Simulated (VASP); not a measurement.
# AlO6 (P6/mmm) in VASP: notebook

The runs below take AlO6 through single point, with PBE.

All numbers are computed with VASP 6.6.1; they aren't measurements. Logs are shortened: lines on timing, memory, paths and dates and some standing lists are left out, and cuts for length are marked.

## 1. The cell of the first run

It takes space group P6/mmm (No. 191, hexagonal). Conventional cell: a = 3.841 Å, b = 3.841 Å, c = 5.196 Å, α = 90.00°, β = 90.00°, γ = 120.00°. Al (site symmetry 6/mmm) has 8 O at 1.92 to 2.60 Å within 2.6 Å. Within 2.9 Å of O (site symmetry -6m2) lie 12 O at 2.22 to 2.82 Å. O (site symmetry mmm) has 4 O at 1.92 Å and 2 Al at 1.92 Å within 2.5 Å. Within 2.9 Å of O (site symmetry 6/mmm) lie 6 O at 2.22 Å and 2 Al at 2.60 Å.

The cell was generated, and may not be a known phase.

## 2. Single point, PBE

INCAR reads:

```
SYSTEM = AlO6
ALGO = Normal ; EDIFF = 1E-6
ENCUT = 600 ; GGA = PE
GGA_COMPAT = .FALSE. ; ISIF = 2
ISMEAR = 0 ; LASPH = .TRUE.
LCHARG = .FALSE. ; LREAL = .FALSE.
LWAVE = .FALSE. ; NBANDS = 28
NELM = 120 ; PREC = Accurate
SIGMA = 0.2
```

KPOINTS reads:

```
k-points
0
G
  6 6 2
  0 0 0
```

POSCAR reads:

```
AlO6
1.0
    3.8410545331      0.0000000000      0.0000000000
   -1.9205272665      3.3264508030      0.0000000000
    0.0000000000      0.0000000000      5.1958557057
Al O
1 6
Direct
    0.0000000000      0.0000000000      0.0000000000
    0.3333333333      0.6666666667      0.5000000000
    0.6666666667      0.3333333333      0.5000000000
    0.5000000000      0.0000000000      0.0000000000
    0.0000000000      0.5000000000      0.0000000000
    0.5000000000      0.5000000000      0.0000000000
    0.0000000000      0.0000000000      0.5000000000
```

Potentials or basis: VASP PAW PBE potentials, release 64 (Al, O).

The run is started by

```bash
cat potpaw_PBE.64/Al/POTCAR potpaw_PBE.64/O/POTCAR > POTCAR
mpirun -np 1 vasp_std > vasp.out
```

OUTCAR:

```text
SYSTEM = AlO6
   EDIFF = 1E-6
   ENCUT = 600
   GGA = PE
   ISIF = 2
   ISMEAR = 0
   LASPH = .TRUE.
   LREAL = .FALSE.
   NELM = 120
   PREC = Accurate

 ion  position               nearest neighbor table
   1  0.000  0.000  0.000-   5 1.92   5 1.92   4 1.92   4 1.92   6 1.92   6 1.92   7 2.60   7 2.60

   2  0.333  0.667  0.500-
   3  0.667  0.333  0.500-
   4  0.500  0.000  0.000-   6 1.92   6 1.92   1 1.92   1 1.92   5 1.92   5 1.92
   5  0.000  0.500  0.000-   1 1.92   1 1.92   6 1.92   6 1.92   4 1.92   4 1.92
   6  0.500  0.500  0.000-   4 1.92   4 1.92   5 1.92   5 1.92   1 1.92   1 1.92
   7  0.000  0.000  0.500-   1 2.60   1 2.60

  LATTYP: Found a hexagonal cell.
 ALAT       =     3.8410545331
 C/A-ratio  =     1.3527159432

  Lattice vectors:

 A1 = (   3.8410545331,   0.0000000000,   0.0000000000)
 A2 = (  -1.9205272665,   3.3264508030,   0.0000000000)
 A3 = (   0.0000000000,   0.0000000000,   5.1958557057)

Analysis of symmetry for initial positions (statically):
=====================================================================
 Subroutine PRICEL returns:
 Original cell was already a primitive cell.

 Routine SETGRP: Setting up the symmetry group for a
 hexagonal supercell.

 Subroutine GETGRP returns: Found 24 space group operations
 (whereof 24 operations were pure point group operations)
 out of a pool of 24 trial point group operations.

The static configuration has the point symmetry D_6h.

Analysis of symmetry for dynamics (positions and initial velocities):
=====================================================================
 Subroutine PRICEL returns:
 Original cell was already a primitive cell.

 Routine SETGRP: Setting up the symmetry group for a
 hexagonal supercell.

 Subroutine GETGRP returns: Found 24 space group operations
 (whereof 24 operations were pure point group operations)
 out of a pool of 24 trial point group operations.

The dynamic configuration has the point symmetry D_6h.

 Subroutine INISYM returns: Found 24 space group operations
 (whereof 24 operations are pure point group operations),
 and found     1 'primitive' translations

----------------------------------------------------------------------------------------

                                     Primitive cell

  volume of cell :      66.3879

  direct lattice vectors                    reciprocal lattice vectors
     3.841054533  0.000000000  0.000000000     0.260345171  0.150310355  0.000000000
    -1.920527266  3.326450803  0.000000000     0.000000000  0.300620709  0.000000000
     0.000000000  0.000000000  5.195855706     0.000000000  0.000000000  0.192461080

  length of vectors
     3.841054533  3.841054533  5.195855706     0.300620709  0.300620709  0.192461080

  position of ions in fractional coordinates (direct lattice)
     0.000000000  0.000000000  0.000000000
     0.333333333  0.666666667  0.500000000
     0.666666667  0.333333333  0.500000000
     0.500000000  0.000000000  0.000000000
     0.000000000  0.500000000  0.000000000
     0.500000000  0.500000000  0.000000000
     0.000000000  0.000000000  0.500000000

  ion indices of the primitive-cell ions
   primitive index   ion index
                 1           1
                 2           2
                 3           3
                 4           4
                 5           5
                 6           6
                 7           7

----------------------------------------------------------------------------------------

 KPOINTS: k-points

Automatic generation of k-mesh.
 Grid dimensions read from file:
 generate k-points for:    6    6    2

 Generating k-lattice:

  Cartesian coordinates                     Fractional coordinates (reciprocal lattice)
     0.043390862  0.025051726  0.000000000     0.166666667  0.000000000  0.000000000
     0.000000000  0.050103452  0.000000000     0.000000000  0.166666667  0.000000000
     0.000000000  0.000000000  0.096230540     0.000000000  0.000000000  0.500000000

  Length of vectors
     0.050103452  0.050103452  0.096230540

  Shift w.r.t. Gamma in fractional coordinates (k-lattice)
     0.000000000  0.000000000  0.000000000

 Subroutine IBZKPT returns following result:
 ===========================================

 Found     14 irreducible k-points:

 Following reciprocal coordinates:
            Coordinates               Weight
  0.000000  0.000000  0.000000      1.000000
  0.166667 -0.000000  0.000000      6.000000
  0.333333 -0.000000  0.000000      6.000000
  0.500000 -0.000000  0.000000      3.000000
  0.166667  0.166667  0.000000      6.000000
  0.333333  0.166667  0.000000     12.000000
  0.333333  0.333333  0.000000      2.000000
  0.000000  0.000000  0.500000      1.000000
  0.166667 -0.000000  0.500000      6.000000
  0.333333 -0.000000  0.500000      6.000000
  0.500000 -0.000000  0.500000      3.000000
  0.166667  0.166667  0.500000      6.000000
  0.333333  0.166667  0.500000     12.000000
  0.333333  0.333333  0.500000      2.000000
   k-points           NKPTS =     14   k-points in BZ     NKDIM =     14   number of bands    NBANDS=     28
   number of dos      NEDOS =    301   number of ions     NIONS =      7
   total plane-waves  NPLWV =  43008
   dimension x,y,z NGX =    32 NGY =   32 NGZ =   42
   dimension x,y,z NGXF=    64 NGYF=   64 NGZF=   84
   ions per type =               1   6
   NGX,Y,Z   is equivalent  to a cutoff of  13.85, 13.85, 13.44 a.u.
   NGXF,Y,Z  is equivalent  to a cutoff of  27.70, 27.70, 26.88 a.u.
 SYSTEM =  AlO6
   PREC   = accura    normal or accurate (medium, high low for compatibility)
   ISTART =      0    job   : 0-new  1-cont  2-samecut
   ICHARG =      2    charge: 1-file 2-atom 10-const
   ISPIN  =      1    spin polarized calculation?
   LNONCOLLINEAR =      F non collinear calculations
   LSORBIT =      F    spin-orbit coupling
   LASPH  =      T    aspherical Exc in radial PAW
   ENCUT  =  600.0 eV  44.10 Ry    6.64 a.u.   7.67  7.67 10.38*2*pi/ulx,y,z
   NELM   =    120;   NELMIN=  2; NELMDL= -5     # of ELM steps
   EDIFF  = 0.1E-05   stopping-criterion for ELM
   LREAL  =      F    real-space projection
   EDIFFG = 0.1E-04   stopping-criterion for IOM
   NSW    =      0    number of steps for IOM
   IBRION =     -1    ionic relax: 0-MD 1-quasi-New 2-CG
   NFREE  =      0    steps in history (QN), initial steepest desc. (CG)
   ISIF   =      2    stress and relaxation
   ISYM   =      2    0-nonsym 1-usesym 2-fastsym
   POTIM  = 0.5000    time-step for ionic-motion
   TEBEG  =    0.0;   TEEND  =   0.0 temperature during run
   PSTRESS=    0.0 pullay stress
   NELECT =      39.0000    total number of electrons
   NUPDOWN=      -1.0000    fix difference up-down
   EMIN   =  10.00;   EMAX   =-10.00  energy-range for DOS
   EFERMI =   0.00;   METHOD = LEGACY
   ISMEAR =     0;   SIGMA  =   0.20  broadening in eV -4-tet -1-fermi 0-gaus
   EFERMI_NEDOS =   21; number of points for ismear=-14 and -15
   IALGO  =     38    algorithm
   IMIX   =      4    mixing-type and parameters
     AMIX     =   0.40;   BMIX     =  1.00
     AMIX_MAG =   1.60;   BMIX_MAG =  1.00
  volume/ion in A,a.u.               =       9.48        64.00
  Fermi-wavevector in a.u.,A,eV,Ry     =   1.371093  2.590989 25.577526  1.879895
  Thomas-Fermi vector in A             =   2.496820
   LORBIT       =      0    0 simple, 1 ext, 2 COOP (PROOUT), +10 PAW based schemes
   GGA     = PE    functional components
   LHFCALC =     F    Hartree Fock is set to
   AEXX    =    0.0000 exact exchange contribution
   IVDW    =     0    specifies the selected vdW correction
   LEPSILON=     F    determine dielectric tensor
   LRPA    =     F    only Hartree local field effects (RPA)
 non-spin polarized calculation
 Gauss-broadening in eV      SIGMA  =   0.20
  energy-cutoff  :      600.00
  volume of cell :       66.39
 maximum number of plane-waves:      2264
 NGX is ok and might be reduce to    32

 number of electron      38.9999982 magnetization

 Free energy of the ion-electron system (eV)
  ---------------------------------------------------
  ext. energy  EPLUGINS =         0.00000000
  ---------------------------------------------------
  free energy    TOTEN  =       -27.94801777 eV

  energy without entropy =      -27.82880669  energy(sigma->0) =      -27.88841223

 E-fermi :   2.3445     XC(G=0): -10.9306

 val. band max:        2.3199232258   @ k =   0.3333  -0.0000   0.5000
 cond. band min:       2.3668453000   @ k =   0.3333  -0.0000   0.0000
 fundamental gap:      0.0469220743
 Fermi energy:         2.3445368425

 k-point     1 :       0.0000    0.0000    0.0000
  band No.  band energies     occupation
      1     -19.2999      2.00000
      2     -16.3713      2.00000
      3     -13.4110      2.00000
      4     -13.4110      2.00000
      5     -12.7265      2.00000
      6     -12.5799      2.00000
[... 20 lines left out ...]
     27      14.5742      0.00000
     28      15.0697      0.00000

 k-point     2 :       0.1667   -0.0000    0.0000
  band No.  band energies     occupation
      1     -19.0631      2.00000
      2     -16.1591      2.00000
      3     -14.0963      2.00000
      4     -13.5001      2.00000
      5     -12.9394      2.00000
      6     -12.7512      2.00000
[... 20 lines left out ...]
     27      15.0374      0.00000
     28      15.2890      0.00000

 k-point     3 :       0.3333   -0.0000    0.0000
  band No.  band energies     occupation
      1     -18.4004      2.00000
      2     -15.5837      2.00000
      3     -15.4216      2.00000
      4     -13.6659      2.00000
      5     -13.6459      2.00000
      6     -13.0244      2.00000
[... 306 lines left out ...]
      3     -15.0492      2.00000
      4     -14.0746      2.00000
      5     -13.9255      2.00000
      6     -13.4215      2.00000
[... 20 lines left out ...]
     27      14.5797      0.00000
     28      15.9012      0.00000

 k-point    14 :       0.3333    0.3333    0.5000
  band No.  band energies     occupation
      1     -17.0009      2.00000
      2     -17.0009      2.00000
      3     -14.3805      2.00000
      4     -14.1490      2.00000
      5     -14.1482      2.00000
      6     -14.1482      2.00000
[... 20 lines left out ...]
     27      14.9153      0.00000
     28      14.9153      0.00000

------------------------ aborting loop because EDIFF is reached ----------------------------------------

  FORCE on cell =-STRESS in cart. coord.  units (eV):
  Direction    XX          YY          ZZ          XY          YZ          ZX
  --------------------------------------------------------------------------------------
  -------------------------------------------------------------------------------------
  Total       -0.1639306     -0.1639306     -0.4435876     -0.0000000      0.0000000      0.0000000
  in kB       -3.9562335     -3.9562335    -10.7053621     -0.0000000      0.0000000      0.0000000
  external PRESSURE =      -6.2059430 kB  Pullay stress =       0.0000000 kB

 VOLUME and BASIS-vectors are now :
 -----------------------------------------------------------------------------
  energy-cutoff  :      600.00
  volume of cell :       66.39
      direct lattice vectors                 reciprocal lattice vectors
     3.841054533  0.000000000  0.000000000     0.260345171  0.150310355  0.000000000
    -1.920527266  3.326450803  0.000000000     0.000000000  0.300620709  0.000000000
     0.000000000  0.000000000  5.195855706     0.000000000  0.000000000  0.192461080

 POSITION                                       TOTAL-FORCE (eV/Angst)
 -----------------------------------------------------------------------------------
      0.00000      0.00000      0.00000         0.000000     -0.000000      0.000000
     -0.00000      2.21763      2.59793         0.000000      0.000000      0.000000
      1.92053      1.10882      2.59793        -0.000000     -0.000000      0.000000
      1.92053      0.00000      0.00000         0.000000     -0.000000      0.000000
     -0.96026      1.66323      0.00000         0.000000     -0.000000      0.000000
      0.96026      1.66323      0.00000         0.000000     -0.000000      0.000000
      0.00000      0.00000      2.59793         0.000000     -0.000000      0.000000
 -----------------------------------------------------------------------------------
    total drift:                                0.000000      0.000000     -0.000000

  FREE ENERGIE OF THE ION-ELECTRON SYSTEM (eV)
  ---------------------------------------------------
  free  energy   TOTEN  =       -27.9480177724 eV

  energy  without entropy=      -27.8288066884  energy(sigma->0) =      -27.88841223
```

It took 37 s on 1 thread of Intel Xeon 8481C, shared host; peak memory 0.19 GiB.

What came out:

| Item | Value |
| --- | --- |
| Free energy | -27.9480 eV |
| Pressure | -0.6 GPa |
| Band gap on the k mesh | zero (an odd number of electrons rules out a gap without spin polarisation) |

Levels at points of the mesh, in eV from the Fermi level:
| k point | band 18 | band 19 | band 20 | band 21 | band 22 | band 23 |
| --- | --- | --- | --- | --- | --- | --- |
| (0.00, 0.00, 0.00) | -0.39 | -0.05 | 1.09 | 2.09 | 2.09 | 3.18 |
| (0.50, 0.00, 0.00) | -0.70 | -0.51 | -0.12 | 0.66 | 0.70 | 0.71 |
| (0.00, 0.00, 0.50) | -0.33 | 0.04 | 1.09 | 2.09 | 2.09 | 3.18 |
| (0.50, 0.00, 0.50) | -1.24 | -0.57 | -0.46 | 0.67 | 0.70 | 0.71 |

Caveat: the k points lie up to 0.60 Å⁻¹ apart, too coarse for converged energies and pressures of a metal; an odd number of electrons without spin polarisation forces a metal; a magnetic or distorted state may lie lower.

## 3. Single point, PBE

This run uses another cell than the first one, of 12.42 Å³/atom.

INCAR reads:

```
PREC     = Accurate       # precision mode
ENCUT    = 600            # plane-wave cutoff, eV
EDIFF    = 1E-6           # SCF threshold, eV
ISMEAR   = 0              # smearing method
SIGMA    = 0.2            # smearing width, eV
LREAL    = False          # projectors in reciprocal space
LASPH    = True           # aspherical terms in the spheres
NELM     = 120            # most SCF steps
ALGO     = Normal         # electronic algorithm
ISIF     = 2              # what is computed and relaxed
LWAVE    = False          # write WAVECAR
LCHARG   = False          # write CHGCAR
GGA      = PE             # functional
NBANDS   = 28             # bands
GGA_COMPAT= False
```

KPOINTS reads:

```
Automatic mesh
0
Gamma
  5 5 2
```

POSCAR reads:

```
AlO6
1.0
    3.6352169591      0.0000000030      0.0000000000
   -1.8176084821      3.1481902334      0.0000000000
    0.0000000000      0.0000000000      7.5966018930
Al O
1 6
Direct
    0.0000000000      0.0000000000      0.0000000000
    0.3333333333      0.6666666667      0.1692069385
    0.3333333333      0.6666666667      0.8307930615
    0.6666666667      0.3333333333      0.8307930615
    0.6666666667      0.3333333333      0.1692069385
    0.0000000000      0.0000000000      0.2327258051
    0.0000000000      0.0000000000      0.7672741949
```

Potentials or basis: VASP PAW PBE potentials, release 64 (Al, O).

The run is started by

```bash
cat potpaw_PBE.64/Al/POTCAR potpaw_PBE.64/O/POTCAR > POTCAR
mpirun -np 1 vasp_std > vasp.out
```

Wall time 45 s (1 thread of Intel Xeon (Emerald Rapids), shared host); peak memory 0.23 GiB.

It converged, with:

```
Free energy            : -27.3185 eV
Pressure               : 0.1 GPa
Largest force          : 0.070 eV/Å
Band gap on the k mesh : zero (an odd number of electrons rules out a gap without spin polarisation)
```

Forces on the atoms (eV/Å):
```
Al   0.000  0.000  0.000
O    0.000  0.000  0.001
O    0.000  0.000 -0.001
O    0.000  0.000 -0.001
O    0.000  0.000  0.001
O    0.000  0.000  0.070
O    0.000  0.000 -0.070
```

Levels at points of the mesh, in eV from the Fermi level:
```tsv
k point	band 15	band 16	band 17	band 18	band 19	band 20	band 21	band 22	band 23	band 24
(0.00, 0.00, 0.00)	-3.74	-3.68	-2.01	-0.95	-0.86	0.27	1.94	1.94	2.18	2.18
(0.00, 0.00, 0.50)	-3.75	-3.75	-1.96	-0.95	-0.88	0.27	1.94	1.94	2.18	2.18
```

Caveat: the k points lie up to 0.41 Å⁻¹ apart, too coarse for converged energies and pressures of a metal; an odd number of electrons without spin polarisation forces a metal; a magnetic or distorted state may lie lower.

The gap in the log of VASP goes by the Fermi energy; the results here count the filled bands.